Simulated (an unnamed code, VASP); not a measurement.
Two plane-wave programs on MgTl2O2

```xyz
5
Lattice="-2.5173 2.5173 5.8986 2.5173 -2.5173 5.8986 2.5173 2.5173 -5.8986" Properties=species:S:1:pos:R:3 pbc="T T T"
Mg    0.0000    0.0000    0.0000
Tl    2.5173    0.0000    2.9493
Tl    0.0000    2.5173    2.9493
O     0.0000    0.0000    9.9535
O     0.0000    0.0000    1.8437
```

Alike in both runs: functional PBE; k mesh 10 × 10 × 10; occupations gaussian, width 0.1 eV; no spin polarisation.

The unnamed code relaxed the structure, and its values are those at the end. VASP's run is a single point on that final structure, the one shown.

|  | VASP | unnamed code |
| --- | --- | --- |
| version | VASP 6.6.1 | unnamed code |
| potentials or method | VASP PAW PBE potentials, release 64 (Mg, Tl_d, O) | scalar-relativistic, plane waves, PAW |
| plane-wave cutoff (eV) | 520 | 420 |
| valence electrons in the cell | 40 | 48 |

```tsv
	VASP	unnamed code	unnamed code less VASP
gap on the k mesh at the Fermi level (eV)	none	none	-
pressure (GPa)	0.0	0.0	+0.04
rms of the force components (eV/Å)	0.007	0.000	-0.0064
```

A gap of «none» marks a metal or a gap that the smearing closes. The functional is the same, so the differences come from potentials, cutoffs and numerics. VASP's potentials hold 40 valence electrons a cell and the unnamed code's 48, so a difference there can come from the potentials and not from the codes.

Neither program's run includes spin-orbit coupling.

How long it took:

- unnamed code: 141 s of wall time on 1 thread of an Arm Neoverse V1, started by `dft run input.yaml --threads 1 --pin off --max-ram 2560MiB --backend cpu --events-out ev --progress --plain --runs-dir out`.

Each time is that of a single run on a shared host, so it is rough. The unnamed code's time covers its whole relaxation, of 5 steps. The unnamed code was a development build. These times show the scale of the cost.
